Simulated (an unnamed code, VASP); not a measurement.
CoO in VASP and in the unnamed code

```
Co O
1.0
     1.62520    0.93831    5.24026
    -1.62520    0.93831    5.24026
     0.00000   -1.87662    5.24026
Co O
2 2
Direct
  0.99952 0.99952 0.99952
  0.49952 0.49952 0.49952
  0.37548 0.37548 0.37548
  0.87548 0.87548 0.87548
```

Alike in both runs: functional PBE; dispersion D3(BJ); k mesh 12 × 12 × 12; occupations gaussian, width 0.02 eV; collinear spin; Hubbard terms Co d U = 3.32 eV.

The unnamed code relaxed the structure, and its values are those at the end. VASP's run is a single point on that final structure, the one shown.

```csv
,VASP,unnamed code
version,VASP 6.6.1,unnamed code
potentials or method,"VASP PAW PBE potentials, release 64 (Co, O)","scalar-relativistic, plane waves, PAW"
plane-wave cutoff (eV),520,420
valence electrons in the cell,30,46
```

|  | VASP | unnamed code | unnamed code less VASP |
| --- | --- | --- | --- |
| gap on the k mesh at the Fermi level (eV) | 1.08 | 0.99 | -0.091 |
| least direct gap on the mesh (eV) | 1.27 | 1.19 | -0.077 |
| pressure (GPa) | -1.7 | 0.1 | +1.77 |
| net moment per atom (μB) | 0.00 | 0.00 | 0.000 |
| size of the moment on the site where the two differ most (μB) | 2.62 | 2.38 | -0.242 |

Site moments also hang on the region over which each program counts them. The programs project onto different local orbitals, so the same U acts differently, and such runs can settle in different states. VASP's potentials hold 30 valence electrons a cell and the unnamed code's 46, so a difference there can come from the potentials and not from the codes. The unnamed code's warnings: anti translation declined.

How long it took:

|  | VASP | unnamed code |
| --- | --- | --- |
| wall time | not given | 11 min |
| run on | 1 core | 2 threads |
| processor | Intel Xeon 8259CL | AMD EPYC (Zen 3) |
| launch command | `mpirun -np 1 vasp_std > vasp.out` | `dft run input.yaml --threads 2 --pin off --max-ram 5120MiB --backend cpu --events-out ev --progress --plain --runs-dir out` |

Each run was timed once on a host shared with other jobs, which can slow it. The unnamed code's time covers its whole relaxation, of 8 steps. The unnamed code was a development build. These times show the scale of the cost.
